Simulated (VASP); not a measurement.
Set up this calculation in VASP 6.6.1, as the native input.

```
Task                   : single point
Functional             : PBE
Potentials or basis    : VASP PAW PBE potentials, release 64 (Zn, Cd, O)
Cutoff                 : 520 eV
k mesh                 : 12 × 8 × 8
Occupations            : gaussian, width 0.1 eV
Spin                   : no spin polarisation
Dipole correction      : no
Further INCAR settings : ALGO = Normal; EDIFF = 1e-06; NBANDS = 39
```

The structure of ZnCdO lies in POSCAR:

```
ZnCdO
1.0
    3.1606338724      0.0000000000      0.0000000000
    0.0000000000      5.5981187524      0.0000000000
    0.0000000000      0.0000000000      5.4399587609
Zn Cd O
2 2 2
Direct
    0.5000000000      0.6007797701      0.8948198454
    0.0000000000      0.3992202299      0.3948198454
    0.0000000000      0.0357027157      0.8457460967
    0.5000000000      0.9642972843      0.3457460967
    0.0000000000      0.4377478170      0.7595429111
    0.5000000000      0.5622521830      0.2595429111
```

The input as run:

INCAR

```
PREC = Accurate
ENCUT = 520
EDIFF = 1E-6
ISMEAR = 0
SIGMA = 0.1
LREAL = F
LASPH = T
NELM = 80
ALGO = Normal
ISIF = 2
LWAVE = F
LCHARG = F
GGA = PE
NBANDS = 39
```

KPOINTS

```
regular mesh
0
Gamma
  12 8 8
```

Potentials or basis: VASP PAW PBE potentials, release 64 (Zn, Cd, O).

Run with:

```bash
$ cat potpaw_PBE.64/Zn/POTCAR potpaw_PBE.64/Cd/POTCAR potpaw_PBE.64/O/POTCAR > POTCAR
$ mpirun -np 1 vasp_std > vasp.out
```

It gave:

- Pressure: 0.7 GPa
- Largest force: 0.055 eV/Å
- Band gap on the k mesh: zero (band 30 reaches 2.99 eV, above the bottom of band 31 at 1.76 eV)

It took 14 min on 1 thread of AMD EPYC 7R43 64-Core Processor (Zen 3), on a shared host, peak memory 0.59 GiB.
